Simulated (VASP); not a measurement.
Ta:

```
Ta
1.0
    -1.65128    1.65128    1.65128
     1.65128   -1.65128    1.65128
     1.65128    1.65128   -1.65128
Ta
1
Direct
  0.00000 0.00000 0.00000
```

```yaml
Program: VASP 6.6.1
Task: relaxation of cell and atoms
Functional: LDA
Potentials_or_basis: VASP PAW LDA potentials, release 64 (Ta_pv)
Cutoff: 500 eV
k_mesh: 8 × 8 × 8
Occupations: gaussian, width 0.1 eV
Spin: no spin polarisation
```

At the start: pressure -9.9 GPa; volume 18.01 Å³/atom.

Task: How do energy, volume and symmetry change on relaxing?

Result: Over 4 steps the energy falls by 26.4 meV/atom and the volume is 17.19 Å³/atom (-4.5 %); space group Im-3m (No. 229, to 0.1 Å) before and after.

Step by step:
| step | energy change (eV) | largest force (eV/Å) | pressure (GPa) | volume (Å³) |
| --- | --- | --- | --- | --- |
| 1 | 0.0000 | 0.0000 | -9.90 | 18.01 |
| 2 | 0.1639 | 0.0000 | 34.41 | 15.26 |
| 3 | -0.0263 | 0.0000 | -0.61 | 17.23 |
| 4 | -0.0264 | 0.0000 | -0.06 | 17.19 |

Final structure:
```yaml
crystal:
  lattice:
    - [-1.62596, 1.62596, 1.62596]
    - [1.62596, -1.62596, 1.62596]
    - [1.62596, 1.62596, -1.62596]
  atoms:
    - { symbol: Ta, position: [0.00000, 0.00000, 0.00000] }
```

The LDA cell relaxation behind this took 19 s of wall time on one MPI rank of Intel Xeon 8481C. Launch command: `mpirun -np 1 vasp_std > vasp.out`. The host was shared with other jobs, which can slow a run.
